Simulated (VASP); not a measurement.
# SnI2 in VASP: single point with PBE+D3(BJ)

Aim: the single point of SnI2 with PBE+D3(BJ).

Everything below comes from runs of VASP 6.6.1. Logs are shortened: lines on timing, memory, paths and dates and some standing lists are left out, and cuts for length are marked.

### Step 1. The cell of the first run

The cell holds a slab with vacuum, 6 atoms: a = 4.469 Å, b = 4.469 Å, c = 25.020 Å, α = 90.00°, β = 90.00°, γ = 120.00°.

### Step 2. Single point, PBE+D3(BJ) (layers slid over each other, then relaxed in part)

Contents of INCAR:

```
SYSTEM = SnI2
PREC     = Accurate       ! precision mode
ENCUT    = 400            ! plane-wave cutoff, eV
EDIFF    = 1E-6           ! SCF threshold, eV
ISMEAR   = 0              ! smearing method
SIGMA    = 0.05           ! smearing width, eV
LREAL    = .FALSE.        ! projectors in reciprocal space
LASPH    = .TRUE.         ! aspherical terms in the spheres
NELM     = 120            ! most SCF steps
ALGO     = Normal         ! electronic algorithm
ISIF     = 2              ! what is computed and relaxed
LWAVE    = .FALSE.        ! write WAVECAR
LCHARG   = .FALSE.        ! write CHGCAR
LDIPOL   = .TRUE.       
IDIPOL   = 3            
DIPOL    = 0.5 0.5 0.399
GGA      = PE             ! functional
IVDW     = 12             ! dispersion correction
NBANDS   = 37             ! bands
GGA_COMPAT= .FALSE.      
NELMDL   = -8
```

Contents of KPOINTS:

```
Automatic mesh
0
G
  6 6 1
  0 0 0
```

Contents of POSCAR:

```
SnI2
1.0
    4.4687317245      0.0000000000      0.0000000000
   -2.2343658623      3.8700351961      0.0000000000
    0.0000000000      0.0000000000     25.0196752768
Sn I
2 4
Direct
    0.0000000000      0.0000000000      0.2549172588
    1.1666666667      1.6666666667      0.5425648892
    0.3333333333      0.6666666667      0.3298733629
    0.6666666667      0.3333333333      0.1798584494
    0.8333333333      1.0000000000      0.6176309690
    0.5000000000      1.3333333333      0.4675993553
```

Potentials or basis: VASP PAW PBE potentials, release 64 (Sn_d, I).

Command:

```bash
$ cat potpaw_PBE.64/Sn_d/POTCAR potpaw_PBE.64/I/POTCAR > POTCAR
$ mpirun -np 1 vasp_std > vasp.out
```

OUTCAR:

```text
SYSTEM = SnI2
   PREC = Accurate
   ENCUT = 400
   EDIFF = 1E-6
   ISMEAR = 0
   LREAL = .FALSE.
   LASPH = .TRUE.
   NELM = 120
   ISIF = 2
   GGA = PE
   IVDW = 12
   NELMDL = -8
 IVDW          = 12

 ion  position               nearest neighbor table
   1  0.000  0.000  0.255-   3 3.19   3 3.19   3 3.19   4 3.19   4 3.19   4 3.19
   2  0.167  0.667  0.543-   6 3.19   6 3.19   6 3.19   5 3.19   5 3.19   5 3.19
   3  0.333  0.667  0.330-   1 3.19   1 3.19   1 3.19
   4  0.667  0.333  0.180-   1 3.19   1 3.19   1 3.19
   5  0.833  0.000  0.618-   2 3.19   2 3.19   2 3.19
   6  0.500  0.333  0.468-   2 3.19   2 3.19   2 3.19

  LATTYP: Found a hexagonal cell.
 ALAT       =     4.4687317245
 C/A-ratio  =     5.5988313507

  Lattice vectors:

 A1 = (   4.4687317245,   0.0000000000,   0.0000000000)
 A2 = (  -2.2343658623,   3.8700351961,   0.0000000000)
 A3 = (   0.0000000000,   0.0000000000,  25.0196752768)

Analysis of symmetry for initial positions (statically):
=====================================================================
 Subroutine PRICEL returns:
 Original cell was already a primitive cell.

 Routine SETGRP: Setting up the symmetry group for a
 hexagonal supercell.

 Subroutine GETGRP returns: Found  1 space group operations
 (whereof  1 operations were pure point group operations)
 out of a pool of 24 trial point group operations.

The static configuration has the point symmetry C_1 .

Analysis of symmetry for dynamics (positions and initial velocities):
=====================================================================
 Subroutine PRICEL returns:
 Original cell was already a primitive cell.

 Routine SETGRP: Setting up the symmetry group for a
 hexagonal supercell.

 Subroutine GETGRP returns: Found  1 space group operations
 (whereof  1 operations were pure point group operations)
 out of a pool of 24 trial point group operations.

The dynamic configuration has the point symmetry C_1 .

 Subroutine INISYM returns: Found  1 space group operations
 (whereof  1 operations are pure point group operations),
 and found     1 'primitive' translations

----------------------------------------------------------------------------------------

                                     Primitive cell

  volume of cell :     432.6940

  direct lattice vectors                    reciprocal lattice vectors
     4.468731724  0.000000000  0.000000000     0.223777139  0.129197791  0.000000000
    -2.234365862  3.870035196  0.000000000     0.000000000  0.258395583  0.000000000
     0.000000000  0.000000000 25.019675277     0.000000000  0.000000000  0.039968544

  length of vectors
     4.468731724  4.468731725 25.019675277     0.258395583  0.258395583  0.039968544

  position of ions in fractional coordinates (direct lattice)
     0.000000000  0.000000000  0.254917259
     0.166666667  0.666666667  0.542564889
     0.333333333  0.666666667  0.329873363
     0.666666667  0.333333333  0.179858449
     0.833333333  0.000000000  0.617630969
     0.500000000  0.333333333  0.467599355

  ion indices of the primitive-cell ions
   primitive index   ion index
                 1           1
                 2           2
                 3           3
                 4           4
                 5           5
                 6           6

----------------------------------------------------------------------------------------

 KPOINTS: Automatic mesh

Automatic generation of k-mesh.
 Grid dimensions read from file:
 generate k-points for:    6    6    1

 Generating k-lattice:

  Cartesian coordinates                     Fractional coordinates (reciprocal lattice)
     0.037296190  0.021532965  0.000000000     0.166666667  0.000000000  0.000000000
     0.000000000  0.043065930  0.000000000     0.000000000  0.166666667  0.000000000
     0.000000000  0.000000000  0.039968544     0.000000000  0.000000000  1.000000000

  Length of vectors
     0.043065930  0.043065930  0.039968544

  Shift w.r.t. Gamma in fractional coordinates (k-lattice)
     0.000000000  0.000000000  0.000000000

 Subroutine IBZKPT returns following result:
 ===========================================

 Found     20 irreducible k-points:

 Following reciprocal coordinates:
            Coordinates               Weight
  0.000000  0.000000  0.000000      1.000000
  0.166667  0.000000  0.000000      2.000000
  0.000000  0.166667  0.000000      2.000000
 -0.166667  0.166667  0.000000      2.000000
  0.333333 -0.000000  0.000000      2.000000
  0.000000  0.333333  0.000000      2.000000
[... 12 lines left out ...]
  0.500000 -0.166667  0.000000      2.000000
  0.333333  0.333333  0.000000      2.000000
   k-points           NKPTS =     20   k-points in BZ     NKDIM =     20   number of bands    NBANDS=     37
   number of dos      NEDOS =    301   number of ions     NIONS =      6
   total plane-waves  NPLWV = 151200
   dimension x,y,z NGX =    30 NGY =   30 NGZ =  168
   dimension x,y,z NGXF=    60 NGYF=   60 NGZF=  336
   ions per type =               2   4
   NGX,Y,Z   is equivalent  to a cutoff of  11.16, 11.16, 11.16 a.u.
   NGXF,Y,Z  is equivalent  to a cutoff of  22.32, 22.32, 22.33 a.u.
 SYSTEM =  SnI2
   PREC   = accura    normal or accurate (medium, high low for compatibility)
   ISTART =      0    job   : 0-new  1-cont  2-samecut
   ICHARG =      2    charge: 1-file 2-atom 10-const
   ISPIN  =      1    spin polarized calculation?
   LNONCOLLINEAR =      F non collinear calculations
   LSORBIT =      F    spin-orbit coupling
   LASPH  =      T    aspherical Exc in radial PAW
   ENCUT  =  400.0 eV  29.40 Ry    5.42 a.u.   7.29  7.29 40.80*2*pi/ulx,y,z
   NELM   =    120;   NELMIN=  2; NELMDL= -8     # of ELM steps
   EDIFF  = 0.1E-05   stopping-criterion for ELM
   LREAL  =      F    real-space projection
   EDIFFG = 0.1E-04   stopping-criterion for IOM
   NSW    =      0    number of steps for IOM
   IBRION =     -1    ionic relax: 0-MD 1-quasi-New 2-CG
   NFREE  =      0    steps in history (QN), initial steepest desc. (CG)
   ISIF   =      2    stress and relaxation
   ISYM   =      2    0-nonsym 1-usesym 2-fastsym
   POTIM  = 0.5000    time-step for ionic-motion
   TEBEG  =    0.0;   TEEND  =   0.0 temperature during run
   PSTRESS=    0.0 pullay stress
   NELECT =      56.0000    total number of electrons
   NUPDOWN=      -1.0000    fix difference up-down
   EMIN   =  10.00;   EMAX   =-10.00  energy-range for DOS
   EFERMI =   0.00;   METHOD = LEGACY
   ISMEAR =     0;   SIGMA  =   0.05  broadening in eV -4-tet -1-fermi 0-gaus
   EFERMI_NEDOS =   21; number of points for ismear=-14 and -15
   IALGO  =     38    algorithm
   IMIX   =      4    mixing-type and parameters
     AMIX     =   0.40;   BMIX     =  1.00
     AMIX_MAG =   1.60;   BMIX_MAG =  1.00
  volume/ion in A,a.u.               =      72.12       486.66
  Fermi-wavevector in a.u.,A,eV,Ry     =   0.828089  1.564862  9.329951  0.685732
  Thomas-Fermi vector in A             =   1.940406
   LORBIT       =      0    0 simple, 1 ext, 2 COOP (PROOUT), +10 PAW based schemes
   GGA     = PE    functional components
   LHFCALC =     F    Hartree Fock is set to
   AEXX    =    0.0000 exact exchange contribution
   IVDW    =    12    specifies the selected vdW correction
   LEPSILON=     F    determine dielectric tensor
   LRPA    =     F    only Hartree local field effects (RPA)
 non-spin polarized calculation
 Gauss-broadening in eV      SIGMA  =   0.05
  energy-cutoff  :      400.00
  volume of cell :      432.69
 maximum number of plane-waves:      7935
 NGX is ok and might be reduce to    30
   NGX = 15   NGY = 15   NGZ = 81

 dipolmoment           0.000000      0.000000      0.000000 electrons x Angstroem

 number of electron      55.9999984 magnetization

 dipolmoment           0.000000      0.000000     -0.000057 electrons x Angstroem

 Free energy of the ion-electron system (eV)
  ---------------------------------------------------
  ext. energy  EPLUGINS =         0.00000000
  ---------------------------------------------------
  free energy    TOTEN  =       -16.88634467 eV

  energy without entropy =      -16.88634467  energy(sigma->0) =      -16.88634467

 E-fermi :  -0.4281     XC(G=0):  -4.9901

 val. band max:       -0.7313263416   @ k =   0.1667   0.0000   0.0000
 cond. band min:       1.2008061359   @ k =   0.0000   0.0000   0.0000
 fundamental gap:      1.9321324775
 Fermi energy:        -0.4280803399

 k-point     1 :       0.0000    0.0000    0.0000
  band No.  band energies     occupation
      1     -21.7207      2.00000
      2     -21.7203      2.00000
      3     -21.7200      2.00000
      4     -21.7193      2.00000
      5     -21.7169      2.00000
      6     -21.7160      2.00000
[... 29 lines left out ...]
     36       4.5888      0.00000
     37       5.5034      0.00000

 k-point     2 :       0.1667    0.0000    0.0000
  band No.  band energies     occupation
      1     -21.7220      2.00000
      2     -21.7214      2.00000
      3     -21.7188      2.00000
      4     -21.7176      2.00000
      5     -21.7161      2.00000
      6     -21.7150      2.00000
[... 29 lines left out ...]
     36       4.8359      0.00000
     37       5.1863      0.00000

 k-point     3 :       0.0000    0.1667    0.0000
  band No.  band energies     occupation
      1     -21.7217      2.00000
      2     -21.7213      2.00000
      3     -21.7191      2.00000
      4     -21.7177      2.00000
      5     -21.7162      2.00000
      6     -21.7151      2.00000
[... 29 lines left out ...]
     36       4.8328      0.00000
     37       5.2426      0.00000
[... 601 lines left out ...]
 k-point    19 :       0.5000   -0.1667    0.0000
  band No.  band energies     occupation
      1     -21.7256      2.00000
      2     -21.7249      2.00000
      3     -21.7186      2.00000
      4     -21.7174      2.00000
      5     -21.7164      2.00000
      6     -21.7152      2.00000
[... 29 lines left out ...]
     36       4.8087      0.00000
     37       6.0160      0.00000

 k-point    20 :       0.3333    0.3333    0.0000
  band No.  band energies     occupation
      1     -21.7227      2.00000
      2     -21.7221      2.00000
      3     -21.7218      2.00000
      4     -21.7205      2.00000
      5     -21.7140      2.00000
      6     -21.7137      2.00000
[... 29 lines left out ...]
     36       6.0221      0.00000
     37       6.2392      0.00000

------------------------ aborting loop because EDIFF is reached ----------------------------------------

 vacuum level on the upper side and lower side of the slab       (xc-potential included)        -0.103        -0.103

 Edisp (eV)   -1.51625

 E8    (eV) :    -0.7127

  FORCE on cell =-STRESS in cart. coord.  units (eV):
  Direction    XX          YY          ZZ          XY          YZ          ZX
  --------------------------------------------------------------------------------------
  -------------------------------------------------------------------------------------
  Total      -0.11894    -0.10265    -0.04331    -0.08104    -0.09956     0.15483
  in kB      -0.44042    -0.38007    -0.16039    -0.30007    -0.36865     0.57329
  external pressure =       -0.33 kB  Pullay stress =        0.00 kB

 VOLUME and BASIS-vectors are now :
 -----------------------------------------------------------------------------
  energy-cutoff  :      400.00
  volume of cell :      432.69
      direct lattice vectors                 reciprocal lattice vectors
     4.468731724  0.000000000  0.000000000     0.223777139  0.129197791  0.000000000
    -2.234365862  3.870035196  0.000000000     0.000000000  0.258395583  0.000000000
     0.000000000  0.000000000 25.019675277     0.000000000  0.000000000  0.039968544

 POSITION                                       TOTAL-FORCE (eV/Angst)
 -----------------------------------------------------------------------------------
      0.00000      0.00000      6.37795         0.010534     -0.003158      0.000193
     -0.74479      2.58002     13.57480        -0.001533      0.004405      0.000092
     -0.00000      2.58002      8.25332        -0.045442      0.027176      0.001482
      2.23437      1.29001      4.50000        -0.006363      0.002529     -0.002410
      3.72394      0.00000     15.45293         0.002591     -0.003088      0.002029
      1.48958      1.29001     11.69918         0.040213     -0.027864     -0.001387
 -----------------------------------------------------------------------------------
    total drift:                                0.000127      0.000055      0.000409

  FREE ENERGIE OF THE ION-ELECTRON SYSTEM (eV)
  ---------------------------------------------------
  free  energy   TOTEN  =       -18.4025988824 eV

  energy  without entropy=      -18.4025988824  energy(sigma->0) =      -18.40259888

 vacuum level on the upper side and lower side of the slab         4.924         4.925
```

Run time: 14 min. Hardware: 1 thread of Intel Xeon 8259CL, shared host; peak memory 0.47 GiB.

What came out:

| Property | Result |
| --- | --- |
| Free energy | -18.4026 eV |
| Largest force | 0.053 eV/Å |
| Band gap on the k mesh | 1.93 eV (least direct gap 2.06 eV) |
| Dispersion energy per atom | -0.253 eV |

Forces in eV/Å, atoms in the order of the input:
```
Sn   0.011 -0.003  0.000
Sn  -0.002  0.004  0.000
I   -0.045  0.027  0.001
I   -0.006  0.003 -0.002
I    0.003 -0.003  0.002
I    0.040 -0.028 -0.001
```

Caveat: the cell differs from its parent crystal (layers slid over each other, then relaxed in part); spin-orbit coupling is left out, which moves the levels of the heavy elements.
